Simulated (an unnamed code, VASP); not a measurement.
## SiGe3: VASP beside the unnamed code

INCAR

```
SYSTEM = SiGe3
PREC = Accurate
ENCUT = 600
EDIFF = 1E-7
ISMEAR = 0
SIGMA = 0.1
LREAL = .FALSE.
LASPH = .TRUE.
NELM = 60
ALGO = Normal
ISIF = 3
LWAVE = .FALSE.
LCHARG = .FALSE.
GGA = PE
IBRION = 2
NSW = 100
EDIFFG = -0.01
```

The input KPOINTS:

```
Automatic mesh
0
G
  16 16 6
  0 0 0
```

File POSCAR:

```
SiGe3
1.0
    2.9537301049      0.0000000000      0.0000000000
    0.0000000000      2.9537301049      0.0000000000
    0.0000000000      0.0000000000      8.5704150742
Si Ge
1 3
Direct
    0.5000000000      0.5000000000      0.0000000000
    0.0000000000      0.0000000000      0.7790030537
    0.5000000000      0.5000000000      0.5000000000
    0.0000000000      0.0000000000      0.2209969463
```

Input for the unnamed code:

```yaml
crystal:
  lattice:
    - [2.9537301049, 0.0, 0.0]
    - [0.0, 2.9537301049, 0.0]
    - [0.0, 0.0, 8.5704150742]
  atoms:
    - { symbol: Si, position: [0.5, 0.5, 0.0] }
    - { symbol: Ge, position: [0.0, 0.0, 0.7790030537] }
    - { symbol: Ge, position: [0.5, 0.5, 0.5] }
    - { symbol: Ge, position: [0.0, 0.0, 0.2209969463] }
basis:
  ecutwfc: 420
kpoints:
  mp_grid: { grid: [16, 16, 6] }
hamiltonian:
  xc: pbe
scf:
  occupations: { method: gaussian, width: 0.1 }
output:
  forces: true
  stress: true
  eigenvalues: true
relax:
  adjacent_minimum: "off"
  f_tol: 0.01
  max_steps: 80
  cell: { stress_tol: 0.05 }
```

Alike in both runs: task relaxation of cell and atoms; functional PBE; k mesh 16 × 16 × 6; occupations gaussian, width 0.1 eV; no spin polarisation.

|  | VASP | unnamed code |
| --- | --- | --- |
| version | VASP 6.6.1 | unnamed code |
| potentials or method | VASP PAW PBE potentials, release 64 (Si, Ge_d) | scalar-relativistic, plane waves, PAW |
| plane-wave cutoff (eV) | 600 | 420 |
| valence electrons in the cell | 46 | 46 |

|  | VASP | unnamed code | unnamed code less VASP |
| --- | --- | --- | --- |
| gap on the k mesh at the Fermi level, each at its own relaxed structure (eV) | none | none | - |
| relaxed volume (Å³/atom) | 18.48 | 18.43 | -0.041 |
| relaxed length of the cell vector where the two differ most in proportion (Å) | 8.445 | 8.617 | +0.1721 |

A gap of «none» marks a metal or a gap that the smearing closes.

Noted on VASP's run: too few bands were computed for a metal, which touches its energy and stress.

Time and hardware:

|  | VASP | unnamed code |
| --- | --- | --- |
| wall time | not given | 133 s |
| run on | 1 core | 1 thread |
| processor | Intel Xeon 6975P-C (Granite Rapids) | Intel Xeon at 2.7 GHz |
| launch command | `mpirun -np 1 vasp_std > vasp.out` | `dft run input.yaml --threads 1 --pin off --max-ram 2560MiB --backend cpu --events-out ev --progress --plain --runs-dir out` |

Each time is that of a single run on a host shared with other jobs, which can slow it. The unnamed code's time covers its whole relaxation, of 7 steps. The unnamed code was a development build.
